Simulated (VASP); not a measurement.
# ScC6 (Amm2) in VASP: relaxation of cell and atoms with PBE

Aim: the relaxation of cell and atoms of ScC6 with PBE.

All numbers are computed with VASP 6.6.1; they aren't measurements. Logs are shortened: lines on timing, memory, paths and dates and some standing lists are left out, and cuts for length are marked.

### Step 1. The cell of the first run

Symmetry: Amm2, No. 38, orthorhombic system. The conventional cell has a = 3.838 Å, b = 4.586 Å, c = 7.813 Å, α = 90.00°, β = 90.00°, γ = 90.00°. Sc (site symmetry mm2) has 12 C at 2.35 to 2.71 Å within 3.1 Å. C (site symmetry 1) has 3 C at 1.45 to 1.48 Å within 1.9 Å. Within 1.9 Å of C (site symmetry m) lie 3 C at 1.43 to 1.45 Å.

The cell was generated, and may not be a known phase.

### Step 2. Relaxation of cell and atoms, PBE

The input, INCAR:

```
ALGO = Normal ; EDIFF = 1E-6
EDIFFG = -0.01 ; ENCUT = 600
GGA = PE ; IBRION = 2
ISIF = 3 ; ISMEAR = 0
LASPH = T ; LCHARG = F
LREAL = F ; LWAVE = F
NELM = 60 ; NSW = 100
PREC = Accurate ; SIGMA = 0.1
```

The input, KPOINTS:

```
k-points
0
Gamma
  10 10 10
```

The input, POSCAR:

```
ScC6
1.0
    3.8378843766      0.0000000000      0.0000000000
    0.0000000000      2.2928374646      3.9064160193
    0.0000000000     -2.2928374646      3.9064160193
Sc C
1 6
Direct
    0.5000000000      0.4767101935      0.4767101935
    0.6930001440      0.9080837164      0.5844315711
    0.3069998560      0.5844315711      0.9080837164
    0.6930001440      0.5844315711      0.9080837164
    0.3069998560      0.9080837164      0.5844315711
    0.0000000000      0.4042984509      0.0930656106
    0.0000000000      0.0930656106      0.4042984509
```

Potentials or basis: VASP PAW PBE potentials, release 64 (Sc_sv, C).

Run with:

```console
$ cat potpaw_PBE.64/Sc_sv/POTCAR potpaw_PBE.64/C/POTCAR > POTCAR
$ mpirun -np 1 vasp_std > vasp.out
```

OUTCAR:

```text
EDIFF = 1E-6
   EDIFFG = -0.01
   ENCUT = 600
   GGA = PE
   IBRION = 2
   ISIF = 3
   ISMEAR = 0
   LASPH = T
   LREAL = F
   NELM = 60
   NSW = 100
   PREC = Accurate

 ion  position               nearest neighbor table
   1  0.500  0.477  0.477-   2 2.35   3 2.35   4 2.35   5 2.35   3 2.49   4 2.49   2 2.49   5 2.49
                             6 2.71   7 2.71   6 2.71   7 2.71
   2  0.693  0.908  0.584-   7 1.45   5 1.48   4 1.48   1 2.35   1 2.49
   3  0.307  0.584  0.908-   6 1.45   4 1.48   5 1.48   1 2.35   1 2.49
   4  0.693  0.584  0.908-   6 1.45   3 1.48   2 1.48   1 2.35   1 2.49
   5  0.307  0.908  0.584-   7 1.45   2 1.48   3 1.48   1 2.35   1 2.49
   6  0.000  0.404  0.093-   7 1.43   4 1.45   3 1.45   1 2.71   1 2.71
   7  0.000  0.093  0.404-   6 1.43   5 1.45   2 1.45   1 2.71   1 2.71

  LATTYP: Found a base centered orthorhombic cell.
 ALAT       =     4.5856749292
 B/A-ratio  =     1.7037474656
 C/A-ratio  =     0.8369290095

  Lattice vectors:

 A1 = (   0.0000000000,   2.2928374646,  -3.9064160193)
 A2 = (   0.0000000000,   2.2928374646,   3.9064160193)
 A3 = (   3.8378843766,   0.0000000000,   0.0000000000)

Analysis of symmetry for initial positions (statically):
=====================================================================
 Subroutine PRICEL returns:
 Original cell was already a primitive cell.

 Routine SETGRP: Setting up the symmetry group for a
 base centered orthorhombic supercell.

 Subroutine GETGRP returns: Found  4 space group operations
 (whereof  4 operations were pure point group operations)
 out of a pool of  8 trial point group operations.

The static configuration has the point symmetry C_2v.

Analysis of symmetry for dynamics (positions and initial velocities):
=====================================================================
 Subroutine PRICEL returns:
 Original cell was already a primitive cell.

 Routine SETGRP: Setting up the symmetry group for a
 base centered orthorhombic supercell.

 Subroutine GETGRP returns: Found  4 space group operations
 (whereof  4 operations were pure point group operations)
 out of a pool of  8 trial point group operations.

The dynamic configuration has the point symmetry C_2v.

 Subroutine INISYM returns: Found  4 space group operations
 (whereof  4 operations are pure point group operations),
 and found     1 'primitive' translations

----------------------------------------------------------------------------------------

[... 126 lines left out ...]
   LORBIT       =      0    0 simple, 1 ext, 2 COOP (PROOUT), +10 PAW based schemes
   GGA     = PE    functional components
   LHFCALC =     F    Hartree Fock is set to
   AEXX    =    0.0000 exact exchange contribution
   IVDW    =     0    specifies the selected vdW correction
   LEPSILON=     F    determine dielectric tensor
   LRPA    =     F    only Hartree local field effects (RPA)
 conjugate gradient relaxation of ions
 non-spin polarized calculation
 Gauss-broadening in eV      SIGMA  =   0.10
  energy-cutoff  :      600.00
  volume of cell :       68.75
 maximum number of plane-waves:      2316
 NGX is ok and might be reduce to    32

--------------------------------------- Ionic step        1  -------------------------------------------

 number of electron      35.0000002 magnetization

 Free energy of the ion-electron system (eV)
  ---------------------------------------------------
  ext. energy  EPLUGINS =         0.00000000
  ---------------------------------------------------
  free energy    TOTEN  =       -59.44211972 eV

  energy without entropy =      -59.43178083  energy(sigma->0) =      -59.43695027

------------------------ aborting loop because EDIFF is reached ----------------------------------------

  FORCE on cell =-STRESS in cart. coord.  units (eV):
  Direction    XX          YY          ZZ          XY          YZ          ZX
  --------------------------------------------------------------------------------------
  -------------------------------------------------------------------------------------
  Total        0.3124424     -0.0109238      0.0082304      0.0000000      0.0000000      0.0000000
  in kB        7.2812672     -0.2545717      0.1918048      0.0000000      0.0000000      0.0000000
  external PRESSURE =       2.4061667 kB  Pullay stress =       0.0000000 kB
[... 104 lines left out ...]
  FREE ENERGIE OF THE ION-ELECTRON SYSTEM (eV)
  ---------------------------------------------------
  free  energy   TOTEN  =       -59.4424343637 eV

  energy  without entropy=      -59.4320958773  energy(sigma->0) =      -59.43726512

[... ionic steps 4 to 7 ...]

--------------------------------------- Ionic step        8  -------------------------------------------

 number of electron      35.0000003 magnetization

------------------------ aborting loop because EDIFF is reached ----------------------------------------
[... 77 lines left out ...]
--------------------------------------- Ionic step       10  -------------------------------------------

 number of electron      35.0000003 magnetization

 Free energy of the ion-electron system (eV)
  ---------------------------------------------------
  ext. energy  EPLUGINS =         0.00000000
  ---------------------------------------------------
  free energy    TOTEN  =       -59.44269252 eV

  energy without entropy =      -59.43231479  energy(sigma->0) =      -59.43750365

 E-fermi :   6.8875     XC(G=0): -10.6749

 val. band max:        6.8844630192   @ k =   0.5000   0.4000   0.2000
 cond. band min:       6.8972420796   @ k =   0.0000   0.1000   0.0000
 fundamental gap:      0.0127790604
 Fermi energy:         6.8874853536

 k-point     1 :       0.0000    0.0000    0.0000
  band No.  band energies     occupation
      1     -43.5765      2.00000
      2     -22.3665      2.00000
      3     -22.3119      2.00000
      4     -22.2109      2.00000
      5     -14.0957      2.00000
      6      -9.7376      2.00000
[... 565 lines left out ...]
     20       8.8919      0.00000
     21       9.0705      0.00000

 [... further k-points ...]

------------------------ aborting loop because EDIFF is reached ----------------------------------------

  FORCE on cell =-STRESS in cart. coord.  units (eV):
  Direction    XX          YY          ZZ          XY          YZ          ZX
  --------------------------------------------------------------------------------------
  -------------------------------------------------------------------------------------
  Total       -0.0070107      0.0283277      0.0079572      0.0000000      0.0000000      0.0000000
  in kB       -0.1633151      0.6598946      0.1853625      0.0000000      0.0000000      0.0000000
  external PRESSURE =       0.2273140 kB  Pullay stress =       0.0000000 kB
[... 22 lines left out ...]
  FREE ENERGIE OF THE ION-ELECTRON SYSTEM (eV)
  ---------------------------------------------------
  free  energy   TOTEN  =       -59.4426925199 eV

  energy  without entropy=      -59.4323147872  energy(sigma->0) =      -59.43750365

 reached required accuracy - stopping structural energy minimisation
```

CONTCAR:

```text
ScC6
   1.00000000000000
     3.8414277451544621    0.0000000000000000    0.0000000000000000
     0.0000000000000000    2.2924698036693218    3.9050052501947903
     0.0000000000000000   -2.2924698036693218    3.9050052501947903
  Sc              C
     1     6
Direct
     0.5000000000000000    0.4772537253220812    0.4772537253220812
     0.6931395449841639    0.9083901646756122    0.5846571294455917
     0.3068604550158363    0.5846571294455917    0.9083901646756122
     0.6931395449841639    0.5846571294455917    0.9083901646756122
     0.3068604550158363    0.9083901646756122    0.5846571294455917
     0.0000000000000000    0.4032924144293495    0.0924641020061554
     0.0000000000000000    0.0924641020061554    0.4032924144293495

  0.00000000E+00  0.00000000E+00  0.00000000E+00
  0.00000000E+00  0.00000000E+00  0.00000000E+00
  0.00000000E+00  0.00000000E+00  0.00000000E+00
  0.00000000E+00  0.00000000E+00  0.00000000E+00
  0.00000000E+00  0.00000000E+00  0.00000000E+00
  0.00000000E+00  0.00000000E+00  0.00000000E+00
  0.00000000E+00  0.00000000E+00  0.00000000E+00
```

Wall time 34 min (1 thread of Intel Xeon 8259CL, shared host); peak memory 0.4 GiB.

What came out:

```
Free energy                           : -59.4427 eV
Relaxed volume                        : 9.83 Å³/atom
Relaxed cell                          : a = 3.841 Å, b = 4.528 Å, c = 4.528 Å, α = 60.83°, β = 90.00°, γ = 90.00°
Space group after relaxing (to 0.1 Å) : Amm2 (No. 38)
Energy gained by relaxing             : 0.1 meV/atom
Ionic steps                           : 10
Pressure after relaxing               : 0.0 GPa
Largest force after relaxing          : 0.010 eV/Å
Band gap on the k mesh                : zero (an odd number of electrons rules out a gap without spin polarisation)
```

Forces in eV/Å, atoms in the order of the input:
```
Sc   0.000  0.000 -0.010
C    0.001 -0.002  0.003
C   -0.001  0.002  0.003
C    0.001  0.002  0.003
C   -0.001 -0.002  0.003
C    0.000  0.002 -0.001
C    0.000 -0.002 -0.001
```

Step by step:
```tsv
step	energy change (eV)	largest force (eV/Å)	pressure (GPa)	volume (Å³)
1	0.0000	0.0964	0.24	68.75
2	0.0014	0.2976	-0.38	68.90
3	-0.0003	0.0379	0.06	68.79
4	-0.0004	0.0414	-0.16	68.84
5	-0.0004	0.0318	-0.12	68.83
6	-0.0004	0.0253	-0.11	68.82
7	-0.0005	0.0269	-0.12	68.82
8	-0.0006	0.0115	-0.04	68.80
9	-0.0006	0.0138	0.02	68.78
10	-0.0006	0.0098	0.02	68.78
```

Final structure:
```
Sc C
1.0
     3.84143    0.00000    0.00000
     0.00000    2.29247    3.90501
     0.00000   -2.29247    3.90501
Sc C
1 6
Direct
  0.50000 0.47725 0.47725
  0.69314 0.90839 0.58466
  0.30686 0.58466 0.90839
  0.69314 0.58466 0.90839
  0.30686 0.90839 0.58466
  0.00000 0.40329 0.09246
  0.00000 0.09246 0.40329
```

Caveat: an odd number of electrons without spin polarisation forces a metal; a magnetic or distorted state may lie lower.
